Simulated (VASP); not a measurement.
# AlMoW3 (P4mm) in VASP: notebook

The runs below take AlMoW3 through single point, with PBE.

Everything below comes from runs of VASP 6.6.1. Logs are shortened: lines on timing, memory, paths and dates and some standing lists are left out, and cuts for length are marked.

### Step 1. The cell of the first run

It takes space group P4mm (No. 99, tetragonal). Conventional cell: a = 4.438 Å, b = 4.438 Å, c = 5.288 Å, α = 90.00°, β = 90.00°, γ = 90.00°. Within 3.4 Å of Al (site symmetry 4mm) lie 6 W at 2.54 to 2.74 Å. Mo (site symmetry 4mm) has 8 W at 2.66 to 3.14 Å within 3.5 Å. W (site symmetry 2mm) has 6 W at 2.55 to 3.14 Å and 2 Mo at 2.66 Å and 2 Al at 2.67 Å within 3.4 Å. W (site symmetry 4mm) has 2 Al at 2.54 to 2.74 Å and 4 W at 2.55 Å and 4 Mo at 3.14 Å within 3.4 Å.

The cell was generated, and may not be a known phase.

### Step 2. Single point, PBE

File INCAR:

```
SYSTEM = AlMoW3
  PREC = Accurate
  ENCUT = 500
  EDIFF = 1E-6
  ISMEAR = 0
  SIGMA = 0.2
  LREAL = .False.
  LASPH = .True.
  NELM = 120
  ALGO = Normal
  ISIF = 2
  LWAVE = .False.
  LCHARG = .True.
  GGA = PE
  LELF = .True.
  LVHAR = .True.
  NBANDS = 38
  GGA_COMPAT = .False.
```

File KPOINTS:

```
Automatic mesh
0
Gamma
  4 4 3
  0 0 0
```

File POSCAR:

```
AlMoW3
1.0
    4.4375754144      0.0000000000      0.0000000000
    0.0000000000      4.4375754144      0.0000000000
    0.0000000000      0.0000000000      5.2875397603
Al Mo W
1 1 3
Direct
    0.0000000000      0.0000000000      0.0659713476
    0.5000000000      0.5000000000      0.5070417404
    0.5000000000      0.0000000000      0.7849695845
    0.0000000000      0.5000000000      0.7849695845
    0.0000000000      0.0000000000      0.5470477230
```

Potentials or basis: VASP PAW PBE potentials, release 64 (Al, Mo_sv, W_sv).

The run is started by

```
cat potpaw_PBE.64/Al/POTCAR potpaw_PBE.64/Mo_sv/POTCAR potpaw_PBE.64/W_sv/POTCAR > POTCAR
mpirun -np 1 vasp_std > vasp.out
```

OUTCAR:

```text
SYSTEM = AlMoW3
   PREC = Accurate
   ENCUT = 500
   EDIFF = 1E-6
   ISMEAR = 0
   LREAL = .False.
   LASPH = .True.
   NELM = 120
   ISIF = 2
   GGA = PE

 ion  position               nearest neighbor table
   1  0.000  0.000  0.066-   5 2.54   4 2.67   3 2.67   4 2.67   3 2.67   5 2.74
   2  0.500  0.500  0.507-   3 2.66   4 2.66   3 2.66   4 2.66   5 3.14   5 3.14   5 3.14   5 3.14

   3  0.500  0.000  0.785-   5 2.55   5 2.55   2 2.66   2 2.66   1 2.67   1 2.67   4 3.14   4 3.14
                             4 3.14   4 3.14
   4  0.000  0.500  0.785-   5 2.55   5 2.55   2 2.66   2 2.66   1 2.67   1 2.67   3 3.14   3 3.14
                             3 3.14   3 3.14
   5  0.000  0.000  0.547-   1 2.54   3 2.55   4 2.55   4 2.55   3 2.55   1 2.74   2 3.14   2 3.14
                             2 3.14   2 3.14

  LATTYP: Found a simple tetragonal cell.
 ALAT       =     4.4375754144
 C/A-ratio  =     1.1915380059

  Lattice vectors:

 A1 = (   4.4375754144,   0.0000000000,   0.0000000000)
 A2 = (   0.0000000000,   4.4375754144,   0.0000000000)
 A3 = (   0.0000000000,   0.0000000000,   5.2875397603)

Analysis of symmetry for initial positions (statically):
=====================================================================
 Subroutine PRICEL returns:
 Original cell was already a primitive cell.

 Routine SETGRP: Setting up the symmetry group for a
 simple tetragonal supercell.

 Subroutine GETGRP returns: Found  8 space group operations
 (whereof  8 operations were pure point group operations)
 out of a pool of 16 trial point group operations.

The static configuration has the point symmetry C_4v.

Analysis of symmetry for dynamics (positions and initial velocities):
=====================================================================
 Subroutine PRICEL returns:
 Original cell was already a primitive cell.

 Routine SETGRP: Setting up the symmetry group for a
 simple tetragonal supercell.

 Subroutine GETGRP returns: Found  8 space group operations
 (whereof  8 operations were pure point group operations)
 out of a pool of 16 trial point group operations.

The dynamic configuration has the point symmetry C_4v.

 Subroutine INISYM returns: Found  8 space group operations
 (whereof  8 operations are pure point group operations),
 and found     1 'primitive' translations

----------------------------------------------------------------------------------------

                                     Primitive cell

  volume of cell :     104.1226

  direct lattice vectors                    reciprocal lattice vectors
     4.437575414  0.000000000  0.000000000     0.225348283  0.000000000  0.000000000
     0.000000000  4.437575414  0.000000000     0.000000000  0.225348283  0.000000000
     0.000000000  0.000000000  5.287539760     0.000000000  0.000000000  0.189123873

  length of vectors
     4.437575414  4.437575414  5.287539760     0.225348283  0.225348283  0.189123873

  position of ions in fractional coordinates (direct lattice)
     0.000000000  0.000000000  0.065971348
     0.500000000  0.500000000  0.507041740
     0.500000000  0.000000000  0.784969584
     0.000000000  0.500000000  0.784969584
     0.000000000  0.000000000  0.547047723

  ion indices of the primitive-cell ions
   primitive index   ion index
                 1           1
                 2           2
                 3           3
                 4           4
                 5           5

----------------------------------------------------------------------------------------

 KPOINTS: Automatic mesh

Automatic generation of k-mesh.
 Grid dimensions read from file:
 generate k-points for:    4    4    3

 Generating k-lattice:

  Cartesian coordinates                     Fractional coordinates (reciprocal lattice)
     0.056337071  0.000000000  0.000000000     0.250000000  0.000000000  0.000000000
     0.000000000  0.056337071  0.000000000     0.000000000  0.250000000  0.000000000
     0.000000000  0.000000000  0.063041291     0.000000000  0.000000000  0.333333333

  Length of vectors
     0.056337071  0.056337071  0.063041291

  Shift w.r.t. Gamma in fractional coordinates (k-lattice)
     0.000000000  0.000000000  0.000000000

 Subroutine IBZKPT returns following result:
 ===========================================

 Found     12 irreducible k-points:

 Following reciprocal coordinates:
            Coordinates               Weight
  0.000000  0.000000  0.000000      1.000000
  0.250000  0.000000  0.000000      4.000000
  0.500000  0.000000  0.000000      2.000000
  0.250000  0.250000  0.000000      4.000000
  0.500000  0.250000  0.000000      4.000000
  0.500000  0.500000  0.000000      1.000000
  0.000000  0.000000  0.333333      2.000000
  0.250000  0.000000  0.333333      8.000000
  0.500000  0.000000  0.333333      4.000000
  0.250000  0.250000  0.333333      8.000000
  0.500000  0.250000  0.333333      8.000000
  0.500000  0.500000  0.333333      2.000000
   k-points           NKPTS =     12   k-points in BZ     NKDIM =     12   number of bands    NBANDS=     38
   number of dos      NEDOS =    301   number of ions     NIONS =      5
   total plane-waves  NPLWV =  40960
   dimension x,y,z NGX =    32 NGY =   32 NGZ =   40
   dimension x,y,z NGXF=    64 NGYF=   64 NGZF=   80
   ions per type =               1   1   3
   NGX,Y,Z   is equivalent  to a cutoff of  11.99, 11.99, 12.58 a.u.
   NGXF,Y,Z  is equivalent  to a cutoff of  23.98, 23.98, 25.15 a.u.
 SYSTEM =  AlMoW3
   PREC   = accura    normal or accurate (medium, high low for compatibility)
   ISTART =      0    job   : 0-new  1-cont  2-samecut
   ICHARG =      2    charge: 1-file 2-atom 10-const
   ISPIN  =      1    spin polarized calculation?
   LNONCOLLINEAR =      F non collinear calculations
   LSORBIT =      F    spin-orbit coupling
   LASPH  =      T    aspherical Exc in radial PAW
   ENCUT  =  500.0 eV  36.75 Ry    6.06 a.u.   8.09  8.09  9.64*2*pi/ulx,y,z
   NELM   =    120;   NELMIN=  2; NELMDL= -5     # of ELM steps
   EDIFF  = 0.1E-05   stopping-criterion for ELM
   LREAL  =      F    real-space projection
   EDIFFG = 0.1E-04   stopping-criterion for IOM
   NSW    =      0    number of steps for IOM
   IBRION =     -1    ionic relax: 0-MD 1-quasi-New 2-CG
   NFREE  =      0    steps in history (QN), initial steepest desc. (CG)
   ISIF   =      2    stress and relaxation
   ISYM   =      2    0-nonsym 1-usesym 2-fastsym
   POTIM  = 0.5000    time-step for ionic-motion
   TEBEG  =    0.0;   TEEND  =   0.0 temperature during run
   PSTRESS=    0.0 pullay stress
   NELECT =      59.0000    total number of electrons
   NUPDOWN=      -1.0000    fix difference up-down
   EMIN   =  10.00;   EMAX   =-10.00  energy-range for DOS
   EFERMI =   0.00;   METHOD = LEGACY
   ISMEAR =     0;   SIGMA  =   0.20  broadening in eV -4-tet -1-fermi 0-gaus
   EFERMI_NEDOS =   21; number of points for ismear=-14 and -15
   IALGO  =     38    algorithm
   IMIX   =      4    mixing-type and parameters
     AMIX     =   0.40;   BMIX     =  1.00
     AMIX_MAG =   1.60;   BMIX_MAG =  1.00
  volume/ion in A,a.u.               =      20.82       140.53
  Fermi-wavevector in a.u.,A,eV,Ry     =   1.354702  2.560016 24.969652  1.835218
  Thomas-Fermi vector in A             =   2.481851
   LORBIT       =      0    0 simple, 1 ext, 2 COOP (PROOUT), +10 PAW based schemes
   GGA     = PE    functional components
   LHFCALC =     F    Hartree Fock is set to
   AEXX    =    0.0000 exact exchange contribution
   IVDW    =     0    specifies the selected vdW correction
   LEPSILON=     F    determine dielectric tensor
   LRPA    =     F    only Hartree local field effects (RPA)
 non-spin polarized calculation
 Gauss-broadening in eV      SIGMA  =   0.20
  energy-cutoff  :      500.00
  volume of cell :      104.12
 maximum number of plane-waves:      2676
   NGX = 17   NGY = 17   NGZ = 19

 number of electron      59.0000003 magnetization

 Free energy of the ion-electron system (eV)
  ---------------------------------------------------
  ext. energy  EPLUGINS =         0.00000000
  ---------------------------------------------------
  free energy    TOTEN  =       -47.77303275 eV

  energy without entropy =      -47.65032319  energy(sigma->0) =      -47.71167797

 E-fermi :   7.0902     XC(G=0): -11.1549

 val. band max:        7.0686852283   @ k =   0.5000   0.2500   0.3333
 cond. band min:       7.2067335970   @ k =   0.2500   0.2500   0.3333
 fundamental gap:      0.1380483687
 Fermi energy:         7.0902046958

 k-point     1 :       0.0000    0.0000    0.0000
  band No.  band energies     occupation
      1     -66.4467      2.00000
      2     -66.3731      2.00000
      3     -66.2106      2.00000
      4     -53.5765      2.00000
      5     -31.2473      2.00000
      6     -31.2473      2.00000
[... 30 lines left out ...]
     37       9.4200      0.00000
     38      10.5515      0.00000

 k-point     2 :       0.2500    0.0000    0.0000
  band No.  band energies     occupation
      1     -66.4333      2.00000
      2     -66.3765      2.00000
      3     -66.2208      2.00000
      4     -53.5768      2.00000
      5     -31.2275      2.00000
      6     -31.1894      2.00000
[... 30 lines left out ...]
     37      10.0258      0.00000
     38      10.9390      0.00000

 k-point     3 :       0.5000    0.0000    0.0000
  band No.  band energies     occupation
      1     -66.4153      2.00000
      2     -66.3835      2.00000
      3     -66.2319      2.00000
      4     -53.5770      2.00000
      5     -31.2062      2.00000
      6     -31.0517      2.00000
[... 30 lines left out ...]
     37      10.5795      0.00000
     38      11.0298      0.00000

 k-point     4 :       0.2500    0.2500    0.0000
  band No.  band energies     occupation
      1     -66.4197      2.00000
      2     -66.3782      2.00000
      3     -66.2328      2.00000
      4     -53.5770      2.00000
      5     -31.2536      2.00000
      6     -31.1195      2.00000
[... 30 lines left out ...]
     37      10.5374      0.00000
     38      10.6336      0.00000

 k-point     5 :       0.5000    0.2500    0.0000
  band No.  band energies     occupation
      1     -66.4011      2.00000
      2     -66.3835      2.00000
      3     -66.2465      2.00000
      4     -53.5773      2.00000
      5     -31.2489      2.00000
      6     -31.0369      2.00000
[... 30 lines left out ...]
     37      10.3032      0.00000
     38      10.8743      0.00000

 k-point     6 :       0.5000    0.5000    0.0000
  band No.  band energies     occupation
      1     -66.3834      2.00000
      2     -66.3834      2.00000
      3     -66.2644      2.00000
      4     -53.5776      2.00000
      5     -31.2590      2.00000
      6     -31.0410      2.00000
[... 30 lines left out ...]
     37      10.9739      0.00000
     38      10.9809      0.00000

 k-point     7 :       0.0000    0.0000    0.3333
  band No.  band energies     occupation
      1     -66.4466      2.00000
      2     -66.3731      2.00000
      3     -66.2106      2.00000
      4     -53.5765      2.00000
      5     -31.2471      2.00000
      6     -31.2471      2.00000
[... 30 lines left out ...]
     37      10.1177      0.00000
     38      10.5459      0.00000

 k-point     8 :       0.2500    0.0000    0.3333
  band No.  band energies     occupation
      1     -66.4333      2.00000
      2     -66.3765      2.00000
      3     -66.2208      2.00000
      4     -53.5768      2.00000
      5     -31.2272      2.00000
      6     -31.1899      2.00000
[... 30 lines left out ...]
     37       9.8141      0.00000
     38      10.8679      0.00000

 k-point     9 :       0.5000    0.0000    0.3333
  band No.  band energies     occupation
      1     -66.4153      2.00000
      2     -66.3835      2.00000
      3     -66.2319      2.00000
      4     -53.5770      2.00000
      5     -31.2059      2.00000
      6     -31.0528      2.00000
[... 30 lines left out ...]
     37      10.2646      0.00000
     38      11.0203      0.00000

 k-point    10 :       0.2500    0.2500    0.3333
  band No.  band energies     occupation
      1     -66.4197      2.00000
      2     -66.3782      2.00000
      3     -66.2328      2.00000
      4     -53.5770      2.00000
      5     -31.2545      2.00000
      6     -31.1197      2.00000
[... 30 lines left out ...]
     37      10.4103      0.00000
     38      10.9587      0.00000

 k-point    11 :       0.5000    0.2500    0.3333
  band No.  band energies     occupation
      1     -66.4011      2.00000
      2     -66.3835      2.00000
      3     -66.2465      2.00000
      4     -53.5773      2.00000
      5     -31.2503      2.00000
      6     -31.0376      2.00000
[... 30 lines left out ...]
     37      10.8494      0.00000
     38      11.1337      0.00000

 k-point    12 :       0.5000    0.5000    0.3333
  band No.  band energies     occupation
      1     -66.3834      2.00000
      2     -66.3834      2.00000
      3     -66.2644      2.00000
      4     -53.5776      2.00000
      5     -31.2610      2.00000
      6     -31.0418      2.00000
[... 30 lines left out ...]
     37      10.9991      0.00000
     38      11.1829      0.00000

------------------------ aborting loop because EDIFF is reached ----------------------------------------

  FORCE on cell =-STRESS in cart. coord.  units (eV):
  Direction    XX          YY          ZZ          XY          YZ          ZX
  --------------------------------------------------------------------------------------
  -------------------------------------------------------------------------------------
  Total        0.3641128      0.3641128      0.0834473      0.0000000     -0.0000000      0.0000000
  in kB        5.6027517      5.6027517      1.2840369      0.0000000     -0.0000000      0.0000000
  external PRESSURE =       4.1631801 kB  Pullay stress =       0.0000000 kB

 VOLUME and BASIS-vectors are now :
 -----------------------------------------------------------------------------
  energy-cutoff  :      500.00
  volume of cell :      104.12
      direct lattice vectors                 reciprocal lattice vectors
     4.437575414  0.000000000  0.000000000     0.225348283  0.000000000  0.000000000
     0.000000000  4.437575414  0.000000000     0.000000000  0.225348283  0.000000000
     0.000000000  0.000000000  5.287539760     0.000000000  0.000000000  0.189123873

 POSITION                                       TOTAL-FORCE (eV/Angst)
 -----------------------------------------------------------------------------------
      0.00000      0.00000      0.34883        -0.000000      0.000000      0.010984
      2.21879      2.21879      2.68100         0.000000     -0.000000     -0.005007
      2.21879      0.00000      4.15056         0.000000      0.000000      0.017793
      0.00000      2.21879      4.15056         0.000000      0.000000      0.017793
      0.00000      0.00000      2.89254         0.000000      0.000000     -0.041563
 -----------------------------------------------------------------------------------
    total drift:                                0.000000      0.000000     -0.000643

  FREE ENERGIE OF THE ION-ELECTRON SYSTEM (eV)
  ---------------------------------------------------
  free  energy   TOTEN  =       -47.7730327485 eV

  energy  without entropy=      -47.6503231940  energy(sigma->0) =      -47.71167797
```

Run time: 38 s. Hardware: 1 thread of Intel Xeon (Emerald Rapids), shared host; peak memory 0.21 GiB.

What came out:

```yaml
Free_energy: -47.7730 eV
Pressure: 0.4 GPa
Largest_force: 0.042 eV/Å
Band_gap_on_the_k_mesh: zero (an odd number of electrons rules out a gap without spin polarisation)
```

Forces on the atoms (eV/Å):
```
Al   0.000  0.000  0.011
Mo   0.000  0.000 -0.005
W    0.000  0.000  0.018
W    0.000  0.000  0.018
W    0.000  0.000 -0.042
```

Stress tensor (GPa, compression positive):
```
0.56 0.00 0.00
0.00 0.56 0.00
0.00 0.00 0.13
```

Caveat: the k points lie up to 0.40 Å⁻¹ apart, too coarse for converged energies and pressures of a metal; spin-orbit coupling is left out, which moves the levels of the heavy elements.

### Step 3. Single point, PBE

This run uses another cell than the first one, of 18.42 Å³/atom.

File INCAR:

```
ALGO = Normal
EDIFF = 1E-6
ENCUT = 500
GGA = PE
GGA_COMPAT = False
ISIF = 2
ISMEAR = 0
LASPH = True
LCHARG = False
LREAL = False
LWAVE = False
NBANDS = 38
NELM = 120
PREC = Accurate
SIGMA = 0.1
```

File KPOINTS:

```
k-points
0
Gamma
  4 4 4
```

File POSCAR:

```
AlMoW3
1.0
    3.8266826354      0.0000000000      0.0000000000
    0.0000000000      3.8266826354      0.0000000000
    0.0000000000      0.0000000000      6.2889598978
Al Mo W
1 1 3
Direct
    0.5000000000      0.5000000000      0.9939977550
    0.0000000000      0.0000000000      0.6899603208
    0.0000000000      0.5000000000      0.3930278316
    0.0000000000      0.0000000000      0.0916772911
    0.5000000000      0.0000000000      0.3930278316
```

Potentials or basis: VASP PAW PBE potentials, release 64 (Al, Mo_sv, W_sv).

The run is started by

```
cat potpaw_PBE.64/Al/POTCAR potpaw_PBE.64/Mo_sv/POTCAR potpaw_PBE.64/W_sv/POTCAR > POTCAR
mpirun -np 1 vasp_std > vasp.out
```

Run time: 67 s. Hardware: 1 thread of Intel Xeon (Emerald Rapids), shared host; peak memory 0.22 GiB.

Results (log left out):

```yaml
Free_energy: -49.0327 eV
Pressure: 0.4 GPa
Largest_force: 0.232 eV/Å
Band_gap_on_the_k_mesh: zero (an odd number of electrons rules out a gap without spin polarisation)
```

Forces in eV/Å, atoms in the order of the input:
```
Al   0.000  0.000 -0.057
Mo   0.000  0.000 -0.224
W    0.000  0.000  0.024
W    0.000  0.000  0.232
W    0.000  0.000  0.024
```

Stress tensor (GPa, compression positive):
```
-0.19  0.00  0.00
 0.00 -0.19  0.00
 0.00  0.00  1.54
```

Levels at points of the mesh, in eV from the Fermi level:
```csv
k point,band 27,band 28,band 29,band 30,band 31,band 32
"(0.00, 0.00, 0.00)",-1.32,-0.89,0.20,0.84,0.91,1.16
"(0.50, 0.00, 0.00)",-1.50,-1.27,-0.04,0.29,0.48,0.49
"(0.50, 0.50, 0.00)",-0.26,0.55,0.55,0.69,0.87,1.13
"(0.00, 0.00, 0.50)",-0.37,-0.37,-0.22,0.64,0.64,1.32
"(0.50, 0.00, 0.50)",-1.59,-1.57,-0.71,-0.41,0.55,1.21
"(0.50, 0.50, 0.50)",-0.93,-0.50,-0.48,-0.17,-0.17,0.79
```

Caveat: the k points lie up to 0.41 Å⁻¹ apart, too coarse for converged energies and pressures of a metal; spin-orbit coupling is left out, which moves the levels of the heavy elements.

(Continued in part 2 of 2.)

The gap in the log of VASP goes by the Fermi energy; the results here count the filled bands.